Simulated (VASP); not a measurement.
# Sb (Fm-3m) in VASP: relaxation of cell and atoms with PBE

Aim: the relaxation of cell and atoms of Sb with PBE.

Everything below comes from runs of VASP 6.6.1. Logs are shortened: lines on timing, memory, paths and dates and some standing lists are left out, and cuts for length are marked.

**1. The cell of the first run**

The structure is cubic, space group Fm-3m (No. 225). The conventional cell has a = 4.820 Å, b = 4.820 Å, c = 4.820 Å, α = 90.00°, β = 90.00°, γ = 90.00°. Within 4.5 Å of Sb (site symmetry m-3m) lie 12 Sb at 3.41 Å.

This isn't the form of Sb at room conditions, which is rhombohedral.

**2. Relaxation of cell and atoms, PBE, non-collinear spin, zero start, spin-orbit coupling**

The input, INCAR:

```
SYSTEM = Sb
PREC = Accurate ; ENCUT = 600
EDIFF = 1E-6 ; ISMEAR = -1
SIGMA = 0.05 ; LREAL = .False.
LASPH = .True. ; NELM = 150
ALGO = Normal ; ISIF = 3
LWAVE = .False. ; LCHARG = .False.
MAGMOM = 0 0 0 ; LORBIT = 11
LSORBIT = .True. ; GGA_COMPAT = .False.
LORBMOM = .True. ; GGA = PE
IBRION = 2 ; NSW = 60
EDIFFG = -0.005
```

The input, KPOINTS:

```
Automatic mesh
0
Gamma
  15 15 15
  0 0 0
```

The input, POSCAR:

```
Sb
1.0
    0.0000000000      2.4101422642      2.4101422642
    2.4101422642      0.0000000000      2.4101422642
    2.4101422642      2.4101422642      0.0000000000
Sb
1
Direct
    0.0000000000      0.0000000000      0.0000000000
```

Potentials or basis: VASP PAW PBE potentials, release 64 (Sb).

Command:

```bash
> cat potpaw_PBE.64/Sb/POTCAR > POTCAR
> mpirun -np 1 vasp_ncl > vasp.out
```

OUTCAR:

```text
SYSTEM = Sb
   PREC = Accurate
   ENCUT = 600
   EDIFF = 1E-6
   ISMEAR = -1
   LREAL = .False.
   LASPH = .True.
   NELM = 150
   ISIF = 3
   LORBIT = 11
   LSORBIT = .True.
   GGA = PE
   IBRION = 2
   NSW = 60
   EDIFFG = -0.005

 ion  position               nearest neighbor table
   1  0.000  0.000  0.000-

  LATTYP: Found a face centered cubic cell.
 ALAT       =     4.8202845284

  Lattice vectors:

 A1 = (   0.0000000000,   2.4101422642,   2.4101422642)
 A2 = (   2.4101422642,   0.0000000000,   2.4101422642)
 A3 = (   2.4101422642,   2.4101422642,   0.0000000000)

Analysis of symmetry for initial positions (statically):
=====================================================================
 Subroutine PRICEL returns:
 Original cell was already a primitive cell.

 Routine SETGRP: Setting up the symmetry group for a
 face centered cubic supercell.

 Subroutine GETGRP returns: Found 48 space group operations
 (whereof 48 operations were pure point group operations)
 out of a pool of 48 trial point group operations.

The static configuration has the point symmetry O_h .

Analysis of symmetry for dynamics (positions and initial velocities):
=====================================================================
 Subroutine PRICEL returns:
 Original cell was already a primitive cell.

 Routine SETGRP: Setting up the symmetry group for a
 face centered cubic supercell.

 Subroutine GETGRP returns: Found 48 space group operations
 (whereof 48 operations were pure point group operations)
 out of a pool of 48 trial point group operations.

The dynamic configuration has the point symmetry O_h .

Analysis of structural, dynamic, and magnetic symmetry:
=====================================================================
 Subroutine PRICEL returns:
 Original cell was already a primitive cell.

 Routine SETGRP: Setting up the symmetry group for a
 face centered cubic supercell.

 Subroutine GETGRP returns: Found 48 space group operations
 (whereof 48 operations were pure point group operations)
 out of a pool of 48 trial point group operations.

The overall configuration has the point symmetry O_h .

 Subroutine INISYM returns: Found 48 space group operations
 (whereof 48 operations are pure point group operations),
 and found     1 'primitive' translations

----------------------------------------------------------------------------------------

                                     Primitive cell

  volume of cell :      28.0000

  direct lattice vectors                    reciprocal lattice vectors
     0.000000000  2.410142264  2.410142264    -0.207456633  0.207456633  0.207456633
     2.410142264  0.000000000  2.410142264     0.207456633 -0.207456633  0.207456633
     2.410142264  2.410142264  0.000000000     0.207456633  0.207456633 -0.207456633

  length of vectors
     3.408455877  3.408455877  3.408455877     0.359325429  0.359325429  0.359325429

  position of ions in fractional coordinates (direct lattice)
     0.000000000  0.000000000  0.000000000

  ion indices of the primitive-cell ions
   primitive index   ion index
                 1           1

----------------------------------------------------------------------------------------

 KPOINTS: Automatic mesh

Automatic generation of k-mesh.
 Grid dimensions read from file:
 generate k-points for:   15   15   15

 Generating k-lattice:

  Cartesian coordinates                     Fractional coordinates (reciprocal lattice)
    -0.013830442  0.013830442  0.013830442     0.066666667  0.000000000  0.000000000
     0.013830442 -0.013830442  0.013830442     0.000000000  0.066666667  0.000000000
     0.013830442  0.013830442 -0.013830442     0.000000000  0.000000000  0.066666667

[... 68 lines left out ...]
   NUPDOWN=      -1.0000    fix difference up-down
   EMIN   =  10.00;   EMAX   =-10.00  energy-range for DOS
   EFERMI =   0.00;   METHOD = LEGACY
   ISMEAR =    -1;   SIGMA  =   0.05  broadening in eV -4-tet -1-fermi 0-gaus
   EFERMI_NEDOS =   21; number of points for ismear=-14 and -15
   IALGO  =     38    algorithm
   IMIX   =      4    mixing-type and parameters
     AMIX     =   0.40;   BMIX     =  1.00
     AMIX_MAG =   1.60;   BMIX_MAG =  1.00
  volume/ion in A,a.u.               =      28.00       188.95
  Fermi-wavevector in a.u.,A,eV,Ry     =   0.921889  1.742118 11.563320  0.849880
  Thomas-Fermi vector in A             =   2.047356
   LORBIT       =     11    0 simple, 1 ext, 2 COOP (PROOUT), +10 PAW based schemes
   GGA     = PE    functional components
   LHFCALC =     F    Hartree Fock is set to
   AEXX    =    0.0000 exact exchange contribution
   IVDW    =     0    specifies the selected vdW correction
   LEPSILON=     F    determine dielectric tensor
   LRPA    =     F    only Hartree local field effects (RPA)
 conjugate gradient relaxation of ions
  energy-cutoff  :      600.00
  volume of cell :       28.00
 maximum number of plane-waves:      1902
   NGX = 13   NGY = 13   NGZ = 13

--------------------------------------- Ionic step        1  -------------------------------------------

 number of electron       5.0000000 magnetization       0.0000000      0.0000000      0.0000000

 number of electron       5.0000000 magnetization      -0.0000000      0.0000000     -0.0000000

 number of electron       5.0000000 magnetization       0.0000000     -0.0000000      0.0000000

 Free energy of the ion-electron system (eV)
  ---------------------------------------------------
  ext. energy  EPLUGINS =         0.00000000
  ---------------------------------------------------
  free energy    TOTEN  =        -3.90089544 eV

  energy without entropy =       -3.89643588  energy(sigma->0) =       -3.89866566

------------------------ aborting loop because EDIFF is reached ----------------------------------------

  FORCE on cell =-STRESS in cart. coord.  units (eV):
  Direction    XX          YY          ZZ          XY          YZ          ZX
  --------------------------------------------------------------------------------------
  -------------------------------------------------------------------------------------
  Total       -0.1719541     -0.1719541     -0.1719541      0.0000000      0.0000000      0.0000000
  in kB       -9.8393179     -9.8393179     -9.8393179      0.0000000      0.0000000      0.0000000
  external PRESSURE =      -9.8393179 kB  Pullay stress =       0.0000000 kB
[... 61 lines left out ...]
 number of electron       5.0000000 magnetization      -0.0000000      0.0000000     -0.0000000

 number of electron       5.0000000 magnetization       0.0000000     -0.0000000      0.0000000

 Free energy of the ion-electron system (eV)
  ---------------------------------------------------
  ext. energy  EPLUGINS =         0.00000000
  ---------------------------------------------------
  free energy    TOTEN  =        -3.90239992 eV

  energy without entropy =       -3.89799948  energy(sigma->0) =       -3.90019970

 E-fermi :   8.2654     XC(G=0): -10.1351

 val. band max:        8.2284821461   @ k =  -0.2000   0.0667   0.0000
 cond. band min:       8.2891679711   @ k =  -0.2000   0.2000   0.0000
 fundamental gap:      0.0606858249
 Fermi energy:         8.2653938511

 k-point     1 :       0.0000    0.0000    0.0000
  band No.  band energies     occupation
      1      -4.5061      1.00000
      2      -4.5061      1.00000
      3      12.6036      0.00000
      4      12.6036      0.00000
      5      13.7999      0.00000
      6      13.7999      0.00000
      7      13.7999      0.00000
      8      13.7999      0.00000
      9      18.0428      0.00000
     10      18.0428      0.00000
     11      18.0428      0.00000
     12      18.0428      0.00000
[... 331 lines left out ...]
 k-point    24 :       0.2000    0.1333    0.0000
  band No.  band energies     occupation
      1      -3.7346      1.00000
      2      -3.7346      1.00000
      3      10.0714      0.00000
      4      10.0714      0.00000
      5      11.4523      0.00000
      6      11.4523      0.00000
      7      12.0777      0.00000
      8      12.0777      0.00000
      9      15.6247      0.00000
     10      15.6247      0.00000
     11      17.3078      0.00000
     12      17.3078      0.00000

 [... further k-points ...]
[... 5 lines left out ...]
  --------------------------------------------------------------------------------------
  -------------------------------------------------------------------------------------
  Total        0.0010251      0.0010251      0.0010251     -0.0000000      0.0000000     -0.0000000
  in kB        0.0596831      0.0596831      0.0596831     -0.0000000      0.0000000     -0.0000000
  external PRESSURE =       0.0596831 kB  Pullay stress =       0.0000000 kB
[... 16 lines left out ...]
  FREE ENERGIE OF THE ION-ELECTRON SYSTEM (eV)
  ---------------------------------------------------
  free  energy   TOTEN  =        -3.9023999248 eV

  energy  without entropy=       -3.8979994792  energy(sigma->0) =       -3.90019970

 reached required accuracy - stopping structural energy minimisation

 orbital moment (x)

 # of ion     p       d       tot
 ----------------------------------------
  1         0.000   0.000   0.000
 ----------------------------------------
            0.000   0.000   0.000

 orbital moment (y)

 # of ion     p       d       tot
 ----------------------------------------
  1         0.000  -0.000   0.000
 ----------------------------------------
            0.000  -0.000   0.000

 orbital moment (z)

 # of ion     p       d       tot
 ----------------------------------------
  1         0.000  -0.000  -0.000
 ----------------------------------------
            0.000  -0.000  -0.000

 Spin-Orbit-Coupling matrix elements

 Ion:    1  E_soc:     -0.1504020
 l=   1
     0.0000000    -0.0248397    -0.0248397
    -0.0248397     0.0000000    -0.0248397
    -0.0248397    -0.0248397     0.0000000
 l=   2
     0.0000000    -0.0000617     0.0000000    -0.0000617    -0.0001656
    -0.0000617     0.0000000    -0.0001242    -0.0000617    -0.0000414
     0.0000000    -0.0001242     0.0000000    -0.0001242     0.0000000
    -0.0000617    -0.0000617    -0.0001242     0.0000000    -0.0000414
    -0.0001656    -0.0000414     0.0000000    -0.0000414     0.0000000
 l=   3
     0.0000000     0.0000000     0.0000000     0.0000000     0.0000000     0.0000000     0.0000000
     0.0000000     0.0000000     0.0000000     0.0000000     0.0000000     0.0000000     0.0000000
     0.0000000     0.0000000     0.0000000     0.0000000     0.0000000     0.0000000     0.0000000
     0.0000000     0.0000000     0.0000000     0.0000000     0.0000000     0.0000000     0.0000000
     0.0000000     0.0000000     0.0000000     0.0000000     0.0000000     0.0000000     0.0000000
     0.0000000     0.0000000     0.0000000     0.0000000     0.0000000     0.0000000     0.0000000
     0.0000000     0.0000000     0.0000000     0.0000000     0.0000000     0.0000000     0.0000000

 total charge

# of ion       s       p       d       tot
------------------------------------------
    1        1.258   1.029   0.038   2.325

 magnetization (x)

# of ion       s       p       d       tot
------------------------------------------
    1        0.000   0.000   0.000   0.000

 magnetization (y)

# of ion       s       p       d       tot
------------------------------------------
    1        0.000   0.000   0.000   0.000

 magnetization (z)

# of ion       s       p       d       tot
------------------------------------------
    1        0.000  -0.000   0.000   0.000
```

Run time: 86 s. Hardware: 1 thread of AMD EPYC 9R45 (Zen 5), shared host; peak memory 0.26 GiB.

Results:

```
Free energy                                           : -3.9024 eV
Relaxed volume                                        : 27.52 Å³/atom
Relaxed cell                                          : a = 3.389 Å, b = 3.389 Å, c = 3.389 Å, α = 60.00°, β = 60.00°, γ = 60.00°
Space group after relaxing (to 0.1 Å)                 : Fm-3m (No. 225)
Energy gained by relaxing                             : 1.5 meV/atom
Ionic steps                                           : 3
Pressure after relaxing                               : 0.0 GPa
Net moment                                            : 0.00 μB per cell
Valence electrons inside the program's atomic spheres : Sb 2.33
```

The path:
```tsv
step	energy change (eV)	largest force (eV/Å)	pressure (GPa)	volume (Å³)
1	0.0000	0.0000	-0.98	28.00
2	-0.0012	0.0000	0.47	27.31
3	-0.0015	0.0000	0.01	27.52
```

Final structure:
```yaml
crystal:
  lattice:
    - [0.00000, 2.39625, 2.39625]
    - [2.39625, 0.00000, 2.39625]
    - [2.39625, 2.39625, 0.00000]
  atoms:
    - { symbol: Sb, position: [0.00000, 0.00000, 0.00000] }
```

Moments on the atoms (μB; x, y, z):
```
Sb  0.00 0.00 0.00
```
